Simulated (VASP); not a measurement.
# NiO (Pm-3m) in VASP: a series of runs

NiO is run at these levels: PBE; tasks: single point.

Everything below comes from runs of VASP 6.6.1. Logs are shortened: lines on timing, memory, paths and dates and some standing lists are left out, and cuts for length are marked.

### Step 1. The cell of the first run

The structure is cubic, space group Pm-3m (No. 221). Conventional cell: a = 2.505 Å, b = 2.505 Å, c = 2.505 Å, α = 90.00°, β = 90.00°, γ = 90.00°. Within 2.9 Å of Ni (site symmetry m-3m) lie 8 O at 2.17 Å and 6 Ni at 2.50 Å. Within 2.9 Å of O (site symmetry m-3m) lie 8 Ni at 2.17 Å and 6 O at 2.50 Å.

### Step 2. Single point, PBE, collinear spin, ferromagnetic start

The input, INCAR:

```
SYSTEM = NiO
PREC = Accurate ; ENCUT = 600
EDIFF = 1E-6 ; ISMEAR = 0
SIGMA = 0.05 ; LREAL = .FALSE.
LASPH = .TRUE. ; NELM = 200
ALGO = Normal ; ISIF = 2
LWAVE = .FALSE. ; LCHARG = .TRUE.
ISPIN = 2 ; MAGMOM = 2 0
LORBIT = 11 ; LMAXMIX = 4
GGA = PE ; LELF = .TRUE.
LVHAR = .TRUE. ; NBANDS = 19
GGA_COMPAT = .FALSE.
```

The input, KPOINTS:

```
regular mesh
0
G
  7 7 7
  0 0 0
```

The input, POSCAR:

```
NiO
1.0
    2.5046153800      0.0000000000      0.0000000000
    0.0000000000      2.5046153800      0.0000000000
    0.0000000000      0.0000000000      2.5046153800
Ni O
1 1
Direct
    0.0000000000      0.0000000000      0.0000000000
    0.5000000000      0.5000000000      0.5000000000
```

Potentials or basis: VASP PAW PBE potentials, release 64 (Ni, O).

Run with:

```
cat potpaw_PBE.64/Ni/POTCAR potpaw_PBE.64/O/POTCAR > POTCAR
mpirun -np 1 vasp_std > vasp.out
```

OUTCAR:

```text
SYSTEM = NiO
   PREC = Accurate
   ENCUT = 600
   EDIFF = 1E-6
   ISMEAR = 0
   LREAL = .FALSE.
   LASPH = .TRUE.
   NELM = 200
   ISIF = 2
   ISPIN = 2
   LORBIT = 11
   GGA = PE

 ion  position               nearest neighbor table
   1  0.000  0.000  0.000-   2 2.17   2 2.17   2 2.17   2 2.17   2 2.17   2 2.17   2 2.17   2 2.17

   2  0.500  0.500  0.500-   1 2.17   1 2.17   1 2.17   1 2.17   1 2.17   1 2.17   1 2.17   1 2.17

  LATTYP: Found a simple cubic cell.
 ALAT       =     2.5046153800

  Lattice vectors:

 A1 = (   2.5046153800,   0.0000000000,   0.0000000000)
 A2 = (   0.0000000000,   2.5046153800,   0.0000000000)
 A3 = (   0.0000000000,   0.0000000000,   2.5046153800)

Analysis of symmetry for initial positions (statically):
=====================================================================
 Subroutine PRICEL returns:
 Original cell was already a primitive cell.

 Routine SETGRP: Setting up the symmetry group for a
 simple cubic supercell.

 Subroutine GETGRP returns: Found 48 space group operations
 (whereof 48 operations were pure point group operations)
 out of a pool of 48 trial point group operations.

The static configuration has the point symmetry O_h .

Analysis of symmetry for dynamics (positions and initial velocities):
=====================================================================
 Subroutine PRICEL returns:
 Original cell was already a primitive cell.

 Routine SETGRP: Setting up the symmetry group for a
 simple cubic supercell.

 Subroutine GETGRP returns: Found 48 space group operations
 (whereof 48 operations were pure point group operations)
 out of a pool of 48 trial point group operations.

The dynamic configuration has the point symmetry O_h .

Analysis of structural, dynamic, and magnetic symmetry:
=====================================================================
 Subroutine PRICEL returns:
 Original cell was already a primitive cell.

 Routine SETGRP: Setting up the symmetry group for a
 simple cubic supercell.

 Subroutine GETGRP returns: Found 48 space group operations
 (whereof 48 operations were pure point group operations)
 out of a pool of 48 trial point group operations.

The overall configuration has the point symmetry O_h .

 Subroutine INISYM returns: Found 48 space group operations
 (whereof 48 operations are pure point group operations),
 and found     1 'primitive' translations

----------------------------------------------------------------------------------------

                                     Primitive cell

  volume of cell :      15.7117

  direct lattice vectors                    reciprocal lattice vectors
     2.504615380  0.000000000  0.000000000     0.399262900  0.000000000  0.000000000
     0.000000000  2.504615380  0.000000000     0.000000000  0.399262900  0.000000000
     0.000000000  0.000000000  2.504615380     0.000000000  0.000000000  0.399262900

  length of vectors
     2.504615380  2.504615380  2.504615380     0.399262900  0.399262900  0.399262900

  position of ions in fractional coordinates (direct lattice)
     0.000000000  0.000000000  0.000000000
     0.500000000  0.500000000  0.500000000

  ion indices of the primitive-cell ions
   primitive index   ion index
                 1           1
                 2           2

----------------------------------------------------------------------------------------

 KPOINTS: regular mesh

Automatic generation of k-mesh.
 Grid dimensions read from file:
 generate k-points for:    7    7    7

 Generating k-lattice:

  Cartesian coordinates                     Fractional coordinates (reciprocal lattice)
     0.057037557  0.000000000  0.000000000     0.142857143  0.000000000  0.000000000
     0.000000000  0.057037557  0.000000000     0.000000000  0.142857143  0.000000000
     0.000000000  0.000000000  0.057037557     0.000000000  0.000000000  0.142857143

  Length of vectors
     0.057037557  0.057037557  0.057037557

  Shift w.r.t. Gamma in fractional coordinates (k-lattice)
     0.000000000  0.000000000  0.000000000

 Subroutine IBZKPT returns following result:
 ===========================================

 Found     20 irreducible k-points:

 Following reciprocal coordinates:
            Coordinates               Weight
  0.000000  0.000000  0.000000      1.000000
  0.142857  0.000000  0.000000      6.000000
  0.285714  0.000000  0.000000      6.000000
  0.428571  0.000000  0.000000      6.000000
  0.142857  0.142857  0.000000     12.000000
  0.285714  0.142857  0.000000     24.000000
[... 12 lines left out ...]
  0.428571  0.428571  0.285714     24.000000
  0.428571  0.428571  0.428571      8.000000
   k-points           NKPTS =     20   k-points in BZ     NKDIM =     20   number of bands    NBANDS=     19
   number of dos      NEDOS =    301   number of ions     NIONS =      2
   total plane-waves  NPLWV =   8000
   dimension x,y,z NGX =    20 NGY =   20 NGZ =   20
   dimension x,y,z NGXF=    40 NGYF=   40 NGZF=   40
   ions per type =               1   1
   NGX,Y,Z   is equivalent  to a cutoff of  13.28, 13.28, 13.28 a.u.
   NGXF,Y,Z  is equivalent  to a cutoff of  26.55, 26.55, 26.55 a.u.
 SYSTEM =  NiO
   PREC   = accura    normal or accurate (medium, high low for compatibility)
   ISTART =      0    job   : 0-new  1-cont  2-samecut
   ICHARG =      2    charge: 1-file 2-atom 10-const
   ISPIN  =      2    spin polarized calculation?
   LNONCOLLINEAR =      F non collinear calculations
   LSORBIT =      F    spin-orbit coupling
   LASPH  =      T    aspherical Exc in radial PAW
   ENCUT  =  600.0 eV  44.10 Ry    6.64 a.u.   5.00  5.00  5.00*2*pi/ulx,y,z
   NELM   =    200;   NELMIN=  2; NELMDL= -5     # of ELM steps
   EDIFF  = 0.1E-05   stopping-criterion for ELM
   LREAL  =      F    real-space projection
   EDIFFG = 0.1E-04   stopping-criterion for IOM
   NSW    =      0    number of steps for IOM
   IBRION =     -1    ionic relax: 0-MD 1-quasi-New 2-CG
   NFREE  =      0    steps in history (QN), initial steepest desc. (CG)
   ISIF   =      2    stress and relaxation
   ISYM   =      2    0-nonsym 1-usesym 2-fastsym
   POTIM  = 0.5000    time-step for ionic-motion
   TEBEG  =    0.0;   TEEND  =   0.0 temperature during run
   PSTRESS=    0.0 pullay stress
   NELECT =      16.0000    total number of electrons
   NUPDOWN=      -1.0000    fix difference up-down
   EMIN   =  10.00;   EMAX   =-10.00  energy-range for DOS
   EFERMI =   0.00;   METHOD = LEGACY
   ISMEAR =     0;   SIGMA  =   0.05  broadening in eV -4-tet -1-fermi 0-gaus
   EFERMI_NEDOS =   21; number of points for ismear=-14 and -15
   IALGO  =     38    algorithm
   IMIX   =      4    mixing-type and parameters
     AMIX     =   0.40;   BMIX     =  1.00
     AMIX_MAG =   1.60;   BMIX_MAG =  1.00
  volume/ion in A,a.u.               =       7.86        53.01
  Fermi-wavevector in a.u.,A,eV,Ry     =   1.647051  3.112476 36.909583  2.712778
  Thomas-Fermi vector in A             =   2.736576
   LORBIT       =     11    0 simple, 1 ext, 2 COOP (PROOUT), +10 PAW based schemes
   GGA     = PE    functional components
   LHFCALC =     F    Hartree Fock is set to
   AEXX    =    0.0000 exact exchange contribution
   IVDW    =     0    specifies the selected vdW correction
   LEPSILON=     F    determine dielectric tensor
   LRPA    =     F    only Hartree local field effects (RPA)
 spin polarized calculation
 Gauss-broadening in eV      SIGMA  =   0.05
  energy-cutoff  :      600.00
  volume of cell :       15.71
 maximum number of plane-waves:       534
   NGX = 11   NGY = 11   NGZ = 11

 number of electron      15.9999993 magnetization       0.9656670

 Free energy of the ion-electron system (eV)
  ---------------------------------------------------
  ext. energy  EPLUGINS =         0.00000000
  ---------------------------------------------------
  free energy    TOTEN  =       -10.32834687 eV

  energy without entropy =      -10.32426136  energy(sigma->0) =      -10.32630412

 E-fermi :   9.7177     XC(G=0): -13.7259

 val. band max:        9.6984902108   @ k =   0.2857   0.1429   0.0000
 cond. band min:       9.7471156647   @ k =   0.4286   0.2857   0.1429
 fundamental gap:      0.0486254539
 Fermi energy:         9.7177320411

 spin component 1

 k-point     1 :       0.0000    0.0000    0.0000
  band No.  band energies     occupation
      1     -11.5785      1.00000
      2       5.9493      1.00000
      3       5.9493      1.00000
      4       6.7374      1.00000
      5       6.7374      1.00000
      6       6.7374      1.00000
[... 11 lines left out ...]
     18      44.1628      0.00000
     19      45.8198      0.00000

 k-point     2 :       0.1429    0.0000    0.0000
  band No.  band energies     occupation
      1     -11.3309      1.00000
      2       4.5485      1.00000
      3       6.0246      1.00000
      4       6.3508      1.00000
      5       6.3508      1.00000
      6       7.0685      1.00000
[... 11 lines left out ...]
     18      41.9709      0.00000
     19      45.8310      0.00000

 k-point     3 :       0.2857    0.0000    0.0000
  band No.  band energies     occupation
      1     -10.7046      1.00000
      2       2.1645      1.00000
      3       5.7813      1.00000
      4       5.7813      1.00000
      5       6.1978      1.00000
      6       7.9716      1.00000
[... 345 lines left out ...]
  band No.  band energies     occupation
      1      -8.5944      1.00000
      2       2.4598      1.00000
      3       2.4734      1.00000
      4       3.7580      1.00000
      5       7.8895      1.00000
      6       8.6760      1.00000
[... 11 lines left out ...]
     18      49.1558      0.00000
     19      50.3436      0.00000

 k-point    20 :       0.4286    0.4286    0.4286
  band No.  band energies     occupation
      1      -8.1551      1.00000
      2       2.2668      1.00000
      3       2.2668      1.00000
      4       2.5066      1.00000
      5       8.8435      1.00000
      6       8.8435      1.00000
[... 11 lines left out ...]
     18      53.9323      0.00000
     19      53.9323      0.00000
 Fermi energy:         9.7177320411

 spin component 2

 k-point     1 :       0.0000    0.0000    0.0000
  band No.  band energies     occupation
      1     -11.2853      1.00000
      2       6.5597      1.00000
      3       6.5597      1.00000
      4       7.1003      1.00000
      5       7.1003      1.00000
      6       7.1003      1.00000
[... 11 lines left out ...]
     18      44.1502      0.00000
     19      45.9801      0.00000

 k-point     2 :       0.1429    0.0000    0.0000
  band No.  band energies     occupation
      1     -11.0321      1.00000
      2       4.9106      1.00000
      3       6.6419      1.00000
      4       6.7892      1.00000
      5       6.7892      1.00000
      6       7.6511      1.00000
[... 11 lines left out ...]
     18      42.0466      0.00000
     19      45.9813      0.00000

 k-point     3 :       0.2857    0.0000    0.0000
  band No.  band energies     occupation
      1     -10.3898      1.00000
      2       2.4319      1.00000
      3       6.2792      1.00000
      4       6.2792      1.00000
      5       6.8315      1.00000
      6       8.6477      1.00000
[... 346 lines left out ...]
      1      -8.2182      1.00000
      2       2.8007      1.00000
      3       2.8151      1.00000
      4       4.1588      1.00000
      5       8.5815      1.00000
      6       9.4247      1.00000
[... 11 lines left out ...]
     18      49.1838      0.00000
     19      50.5094      0.00000

 k-point    20 :       0.4286    0.4286    0.4286
  band No.  band energies     occupation
      1      -7.7672      1.00000
      2       2.6418      1.00000
      3       2.6418      1.00000
      4       2.8725      1.00000
      5       9.6215      0.99674
      6       9.6215      0.99674
[... 11 lines left out ...]
     18      53.9804      0.00000
     19      53.9804      0.00000

------------------------ aborting loop because EDIFF is reached ----------------------------------------

  FORCE on cell =-STRESS in cart. coord.  units (eV):
  Direction    XX          YY          ZZ          XY          YZ          ZX
  --------------------------------------------------------------------------------------
  -------------------------------------------------------------------------------------
  Total        2.5148455      2.5148455      2.5148455      0.0000000      0.0000000     -0.0000000
  in kB      256.4476693    256.4476693    256.4476693      0.0000000      0.0000000     -0.0000000
  external PRESSURE =     256.4476693 kB  Pullay stress =       0.0000000 kB

 VOLUME and BASIS-vectors are now :
 -----------------------------------------------------------------------------
  energy-cutoff  :      600.00
  volume of cell :       15.71
      direct lattice vectors                 reciprocal lattice vectors
     2.504615380  0.000000000  0.000000000     0.399262900  0.000000000  0.000000000
     0.000000000  2.504615380  0.000000000     0.000000000  0.399262900  0.000000000
     0.000000000  0.000000000  2.504615380     0.000000000  0.000000000  0.399262900

 POSITION                                       TOTAL-FORCE (eV/Angst)
 -----------------------------------------------------------------------------------
      0.00000      0.00000      0.00000         0.000000      0.000000      0.000000
      1.25231      1.25231      1.25231         0.000000      0.000000      0.000000
 -----------------------------------------------------------------------------------
    total drift:                               -0.000000      0.000000      0.000000

  FREE ENERGIE OF THE ION-ELECTRON SYSTEM (eV)
  ---------------------------------------------------
  free  energy   TOTEN  =       -10.3283468698 eV

  energy  without entropy=      -10.3242613610  energy(sigma->0) =      -10.32630412

 total charge

# of ion       s       p       d       tot
------------------------------------------
    1        0.345   0.448   8.372   9.165
    2        1.600   3.328   0.000   4.928
--------------------------------------------------
tot          1.945   3.776   8.372  14.092

 magnetization (x)

# of ion       s       p       d       tot
------------------------------------------
    1       -0.006  -0.003   0.756   0.748
    2        0.004   0.197   0.000   0.202
--------------------------------------------------
tot         -0.001   0.195   0.756   0.949
```

Run time: 15 s. Hardware: 1 thread of AMD EPYC (Zen 3), shared host; peak memory 0.11 GiB.

What came out:

- Free energy: -10.3283 eV
- Pressure: 25.6 GPa
- Net moment: 0.97 μB per cell
- Site moments: Ni +0.75; O +0.20 μB
- Valence electrons inside the program's atomic spheres: Ni 9.16; O 4.93

Caveat: the cell stands under pressure; a cell with one magnetic atom can't hold antiferromagnetic order, which such compounds often take; semilocal functionals often make such compounds metallic where correlation or magnetic order opens a gap, which also shifts bond lengths.

### Step 3. Single point, PBE, collinear spin, ferromagnetic start

The input, INCAR:

```
PREC = Accurate
ENCUT = 600
EDIFF = 1E-6
ISMEAR = 0
SIGMA = 0.05
LREAL = F
LASPH = T
NELM = 200
ALGO = Normal
ISIF = 2
LWAVE = F
LCHARG = F
ISPIN = 2
MAGMOM = 2 0
LORBIT = 11
LMAXMIX = 4
GGA = PE
NBANDS = 19
GGA_COMPAT = F
```

The input, KPOINTS:

```
Automatic mesh
0
Gamma
  7 7 7
```

POSCAR is that of step 2.

Potentials or basis: VASP PAW PBE potentials, release 64 (Ni, O).

Run with:

```
cat potpaw_PBE.64/Ni/POTCAR potpaw_PBE.64/O/POTCAR > POTCAR
mpirun -np 1 vasp_std > vasp.out
```

It took 16 s on 1 thread of Intel Xeon 8481C, shared host; peak memory 0.14 GiB.

The run converged. Its results:

* Free energy: -10.3283 eV
* Pressure: 25.6 GPa
* Net moment: 0.97 μB per cell
* Site moments: Ni +0.75; O +0.20 μB
* Valence electrons inside the program's atomic spheres: Ni 9.16; O 4.93

Levels at points of the mesh, in eV from the Fermi level:
Spin up:
| k point | band 6 | band 7 | band 8 | band 9 | band 10 | band 11 | band 12 | band 13 |
| --- | --- | --- | --- | --- | --- | --- | --- | --- |
| (0.00, 0.00, 0.00) | -2.98 | -1.35 | -1.35 | -1.35 | 1.82 | 16.66 | 16.66 | 22.17 |
Spin down:
```csv
k point,band 5,band 6,band 7,band 8,band 9,band 10,band 11,band 12
"(0.00, 0.00, 0.00)",-2.62,-2.62,-0.49,-0.49,-0.49,2.05,16.83,16.83
```

Caveat: the cell stands under pressure; a cell with one magnetic atom can't hold antiferromagnetic order, which such compounds often take; semilocal functionals often make such compounds metallic where correlation or magnetic order opens a gap, which also shifts bond lengths. With open d or f shells a metallic result of PBE can be an artefact of self-interaction; +U or a hybrid may open a gap.

### Step 4. Single point, PBE, collinear spin, ferromagnetic start

The input, INCAR:

```
ALGO = Normal
EDIFF = 1E-6
ENCUT = 600
GGA = PE
GGA_COMPAT = F
ISIF = 2
ISMEAR = 0
ISPIN = 2
LASPH = T
LCHARG = F
LMAXMIX = 4
LORBIT = 11
LREAL = F
LWAVE = F
MAGMOM = 0.86 0.24
NBANDS = 19
NELM = 200
PREC = Accurate
SIGMA = 0.05
```

The input, KPOINTS:

```
k-points
0
Gamma
  7 7 7
```

POSCAR is that of step 3.

Run with:

```
cat potpaw_PBE.64/Ni/POTCAR potpaw_PBE.64/O/POTCAR > POTCAR
mpirun -np 1 vasp_std > vasp.out
```

It took 17 s on 1 thread of Intel Xeon 8481C, shared host; peak memory 0.14 GiB.

The run converged. Its results:

* Free energy: -10.3283 eV
* Pressure: 25.4 GPa
* Net moment: 0.96 μB per cell
* Site moments: Ni +0.75; O +0.20 μB
* Valence electrons inside the program's atomic spheres: Ni 9.16; O 4.93

Levels at points of the mesh, in eV from the Fermi level:
Spin up:
```
           k point  band 7  band 8  band 9  band 10  band 11  band 12
(0.00, 0.00, 0.00)   -1.35   -1.35   -1.35     1.82    16.66    16.66
```
Spin down:
| k point | band 6 | band 7 | band 8 | band 9 | band 10 | band 11 |
| --- | --- | --- | --- | --- | --- | --- |
| (0.00, 0.00, 0.00) | -2.62 | -0.49 | -0.49 | -0.49 | 2.05 | 16.83 |

Caveat: the cell stands under pressure; a cell with one magnetic atom can't hold antiferromagnetic order, which such compounds often take; semilocal functionals often make such compounds metallic where correlation or magnetic order opens a gap, which also shifts bond lengths.
